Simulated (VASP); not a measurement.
# Ta2N (P-3m1) in VASP: notebook, part 2 of 2

VASP 6.6.1.

### 3 Single point, PBEsol

This run uses another cell than the first one, of 12.42 Å³/atom.

The input, INCAR:

```
SYSTEM = Ta2N
ALGO = Normal
EDIFF = 1E-6
ENCUT = 520
GGA = PS
ISIF = 2
ISMEAR = -1
LASPH = .True.
LCHARG = .False.
LREAL = .False.
LWAVE = .False.
NBANDS = 20
NELM = 100
PREC = Accurate
SIGMA = 0.05
```

The input, KPOINTS:

```
k-points
0
Gamma
  10 10 6
  0 0 0
```

The input, POSCAR:

```
Ta2N
1.0
    3.0066471077      0.0000000000      0.0000000000
   -1.5033235538      2.6038327755      0.0000000000
    0.0000000000      0.0000000000      4.7581612382
Ta N
2 1
Direct
    0.3333333333      0.6666666667      0.2572346779
    0.6666666667      0.3333333333      0.7427653221
    0.0000000000      0.0000000000      0.0000000000
```

Potentials or basis: VASP PAW PBE potentials, release 64 (Ta_pv, N).

Started as:

```
$ cat potpaw_PBE.64/Ta_pv/POTCAR potpaw_PBE.64/N/POTCAR > POTCAR
$ mpirun -np 1 vasp_std > vasp.out
```

It took 33 s on 1 thread of Intel Xeon Platinum 8259CL at 2.50GHz (Skylake/Cascade Lake), shared host; peak memory 0.19 GiB.

Results (log left out):

```yaml
Free_energy: -36.3462 eV
Pressure: 20.8 GPa
Largest_force: 0.068 eV/Å
Band_gap_on_the_k_mesh: zero (an odd number of electrons rules out a gap without spin polarisation)
```

Forces on the atoms (eV/Å):
```
Ta   0.000  0.000  0.068
Ta   0.000  0.000 -0.068
N    0.000  0.000  0.000
```

Stress tensor (GPa, compression positive):
```
20.82  0.00  0.00
 0.00 20.82  0.00
 0.00  0.00 20.74
```

Levels at points of the mesh, in eV from the Fermi level:
| k point | band 12 | band 13 | band 14 | band 15 | band 16 | band 17 |
| --- | --- | --- | --- | --- | --- | --- |
| (0.00, 0.00, 0.00) | -0.88 | -0.28 | -0.28 | 0.24 | 0.40 | 0.40 |
| (0.50, 0.00, 0.00) | -2.69 | -1.22 | 1.79 | 2.25 | 4.36 | 4.57 |
| (0.00, 0.00, 0.50) | -2.63 | -1.22 | -1.22 | 1.95 | 2.56 | 2.62 |
| (0.50, 0.00, 0.50) | -2.14 | -2.09 | -0.45 | 0.77 | 3.90 | 4.17 |

Caveat: the cell stands under pressure; the PAW data sets were made with another functional, which shifts forces and pressure a little; spin-orbit coupling is left out, which moves the levels of the heavy elements.

### 4 Single point, PBEsol

This run uses another cell than the first one, of 12.77 Å³/atom.

The input, INCAR:

```
PREC = Accurate
ENCUT = 520
EDIFF = 1E-7
ISMEAR = -1
SIGMA = 0.05
LREAL = False
LASPH = True
NELM = 60
ALGO = Normal
ISIF = 2
LWAVE = False
LCHARG = True
GGA = PS
LELF = True
LVHAR = True
NBANDS = 20
```

The input, KPOINTS:

```
regular mesh
0
Gamma
  10 10 6
```

The input, POSCAR:

```
Ta2N
1.0
    3.0380017919      0.0000000000      0.0000000000
   -1.5190008959      2.6309867285      0.0000000000
    0.0000000000      0.0000000000      4.7943996741
Ta N
2 1
Direct
    0.3333333333      0.6666666667      0.2559296545
    0.6666666667      0.3333333333      0.7440703455
    0.0000000000      0.0000000000      0.0000000000
```

Started as:

```
$ cat potpaw_PBE.64/Ta_pv/POTCAR potpaw_PBE.64/N/POTCAR > POTCAR
$ mpirun -np 1 vasp_std > vasp.out
```

Wall time 39 s (1 thread of Intel Xeon Platinum 8259CL at 2.50GHz (Skylake/Cascade Lake), shared host); peak memory 0.19 GiB.

The run converged. Its results:

* Free energy: -36.4504 eV
* Pressure: 10.7 GPa
* Largest force: 0.063 eV/Å
* Band gap on the k mesh: zero (an odd number of electrons rules out a gap without spin polarisation)

Forces in eV/Å, atoms in the order of the input:
```
Ta   0.000  0.000  0.063
Ta   0.000  0.000 -0.063
N    0.000  0.000  0.000
```

Stress tensor (GPa, compression positive):
```
10.72  0.00  0.00
 0.00 10.72  0.00
 0.00  0.00 10.62
```

Levels at points of the mesh, in eV from the Fermi level:
| k point | band 10 | band 11 | band 12 | band 13 | band 14 | band 15 | band 16 | band 17 | band 18 | band 19 |
| --- | --- | --- | --- | --- | --- | --- | --- | --- | --- | --- |
| (0.00, 0.00, 0.00) | -6.28 | -4.92 | -0.82 | -0.27 | -0.27 | 0.28 | 0.36 | 0.36 | 1.22 | 1.22 |
| (0.50, 0.00, 0.00) | -6.63 | -4.91 | -2.66 | -1.27 | 1.79 | 2.15 | 4.14 | 4.37 | 4.64 | 4.69 |
| (0.00, 0.00, 0.50) | -6.48 | -3.13 | -2.65 | -1.19 | -1.19 | 1.90 | 2.34 | 2.50 | 2.50 | 2.83 |
| (0.50, 0.00, 0.50) | -6.32 | -3.52 | -2.14 | -2.09 | -0.37 | 0.78 | 3.70 | 3.95 | 4.44 | 4.86 |

Caveat: the cell stands under pressure; the PAW data sets were made with another functional, which shifts forces and pressure a little; spin-orbit coupling is left out, which moves the levels of the heavy elements.

### 5 Single point, PBEsol

This run uses another cell than the first one, of 12.97 Å³/atom.

The input, INCAR:

```
SYSTEM = Ta2N
  PREC = Accurate
  ENCUT = 520
  EDIFF = 1E-6
  ISMEAR = -1
  SIGMA = 0.05
  LREAL = .False.
  LASPH = .True.
  NELM = 80
  ALGO = Normal
  ISIF = 2
  LWAVE = .False.
  LCHARG = .False.
  GGA = PS
  NBANDS = 20
```

The input, KPOINTS:

```
regular mesh
0
Gamma
  10 10 6
  0 0 0
```

The input, POSCAR:

```
Ta2N
1.0
    3.0558646075      0.0000000000      0.0000000000
   -1.5279323037      2.6464563806      0.0000000000
    0.0000000000      0.0000000000      4.8131001771
Ta N
2 1
Direct
    0.3333333333      0.6666666667      0.2550735276
    0.6666666667      0.3333333333      0.7449264724
    0.0000000000      0.0000000000      0.0000000000
```

Started as:

```
$ cat potpaw_PBE.64/Ta_pv/POTCAR potpaw_PBE.64/N/POTCAR > POTCAR
$ mpirun -np 1 vasp_std > vasp.out
```

Wall time 35 s (1 thread of Intel Xeon Platinum 8259CL at 2.50GHz (Skylake/Cascade Lake), shared host); peak memory 0.19 GiB.

Results (log left out):

```yaml
Free_energy: -36.4809 eV
Pressure: 5.6 GPa
Largest_force: 0.059 eV/Å
Band_gap_on_the_k_mesh: zero (an odd number of electrons rules out a gap without spin polarisation)
```

Forces in eV/Å, atoms in the order of the input:
```
Ta   0.000  0.000  0.059
Ta   0.000  0.000 -0.059
N    0.000  0.000  0.000
```

Stress tensor (GPa, compression positive):
```
5.67 0.00 0.00
0.00 5.67 0.00
0.00 0.00 5.56
```

Levels at points of the mesh, in eV from the Fermi level:
```
           k point  band 11  band 12  band 13  band 14  band 15  band 16  band 17  band 18
(0.00, 0.00, 0.00)    -4.92    -0.78    -0.26    -0.26     0.31     0.33     0.33     1.22
(0.50, 0.00, 0.00)    -4.81    -2.64    -1.30     1.80     2.09     4.02     4.27     4.54
(0.00, 0.00, 0.50)    -3.04    -2.66    -1.17    -1.17     1.87     2.22     2.43     2.43
(0.50, 0.00, 0.50)    -3.47    -2.14    -2.10    -0.31     0.78     3.58     3.82     4.33
```

Caveat: the cell stands under pressure; the PAW data sets were made with another functional, which shifts forces and pressure a little; spin-orbit coupling is left out, which moves the levels of the heavy elements.

### 6 Single point, PBEsol

This run uses another cell than the first one, of 13.11 Å³/atom.

The input, INCAR:

```
SYSTEM = Ta2N
ALGO = Normal ; EDIFF = 1E-7
ENCUT = 520 ; GGA = PS
ISIF = 2 ; ISMEAR = -1
LASPH = .True. ; LCHARG = .False.
LREAL = .False. ; LWAVE = .False.
NBANDS = 20 ; NELM = 100
PREC = Accurate ; SIGMA = 0.05
```

The input, KPOINTS:

```
k-points
0
Gamma
  10 10 6
  0 0 0
```

The input, POSCAR:

```
Ta2N
1.0
    3.0679439888      0.0000000000      0.0000000000
   -1.5339719944      2.6569174317      0.0000000000
    0.0000000000      0.0000000000      4.8233121844
Ta N
2 1
Direct
    0.3333333333      0.6666666667      0.2543941690
    0.6666666667      0.3333333333      0.7456058310
    0.0000000000      0.0000000000      0.0000000000
```

Potentials or basis: VASP PAW PBE potentials, release 64 (Ta_pv, N).

Started as:

```
$ cat potpaw_PBE.64/Ta_pv/POTCAR potpaw_PBE.64/N/POTCAR > POTCAR
$ mpirun -np 1 vasp_std > vasp.out
```

It took 41 s on 1 thread of Intel Xeon Platinum 8259CL at 2.50GHz (Skylake/Cascade Lake), shared host; peak memory 0.19 GiB.

It converged, with:

```
Free energy            : -36.4908 eV
Pressure               : 2.6 GPa
Largest force          : 0.056 eV/Å
Band gap on the k mesh : zero (an odd number of electrons rules out a gap without spin polarisation)
```

Forces on the atoms (eV/Å):
```
Ta   0.000  0.000  0.056
Ta   0.000  0.000 -0.056
N    0.000  0.000  0.000
```

Stress tensor (GPa, compression positive):
```
2.63 0.00 0.00
0.00 2.63 0.00
0.00 0.00 2.52
```

Levels at points of the mesh, in eV from the Fermi level:
```
           k point  band 10  band 11  band 12  band 13  band 14  band 15  band 16  band 17  band 18  band 19
(0.00, 0.00, 0.00)    -6.23    -4.92    -0.75    -0.26    -0.26     0.31     0.31     0.33     1.23     1.23
(0.50, 0.00, 0.00)    -6.54    -4.75    -2.63    -1.32     1.81     2.05     3.93     4.20     4.48     4.52
(0.00, 0.00, 0.50)    -6.41    -2.97    -2.66    -1.16    -1.16     1.86     2.14     2.38     2.38     2.76
(0.50, 0.00, 0.50)    -6.26    -3.44    -2.14    -2.10    -0.26     0.79     3.50     3.74     4.25     4.65
```

Caveat: the PAW data sets were made with another functional, which shifts forces and pressure a little; spin-orbit coupling is left out, which moves the levels of the heavy elements.

### 7 Summary

| cell | gap on the mesh (eV) | pressure (GPa) | largest force (eV/Å) |
| --- | --- | --- | --- |
| a = 2.979, b = 2.979, c = 4.726 Å, angles 90.0, 90.0, 120.0°, 3 atoms, atomic positions A | none | 30.9 | 0.07 |
| a = 3.007, b = 3.007, c = 4.758 Å, angles 90.0, 90.0, 120.0°, 3 atoms, atomic positions B | none | 20.8 | 0.07 |
| a = 3.038, b = 3.038, c = 4.794 Å, angles 90.0, 90.0, 120.0°, 3 atoms, atomic positions C | none | 10.7 | 0.06 |
| a = 3.056, b = 3.056, c = 4.813 Å, angles 90.0, 90.0, 120.0°, 3 atoms, atomic positions D | none | 5.6 | 0.06 |
| a = 3.068, b = 3.068, c = 4.823 Å, angles 90.0, 90.0, 120.0°, 3 atoms, atomic positions E | none | 2.6 | 0.06 |

Alike in all rows: task single point; level PBEsol; potentials or basis VASP PAW PBE potentials, release 64 (Ta_pv, N); no spin polarisation; k mesh 10 × 10 × 6; cutoff (eV) 520; smearing fermi-dirac 0.05 eV.

Caveats: the PAW data sets were made with another functional, which shifts forces and pressure a little; spin-orbit coupling is left out, which moves the levels of the heavy elements; the cell stands under pressure (at least some runs).

Absolute energies hang on the potentials; compare differences alone.
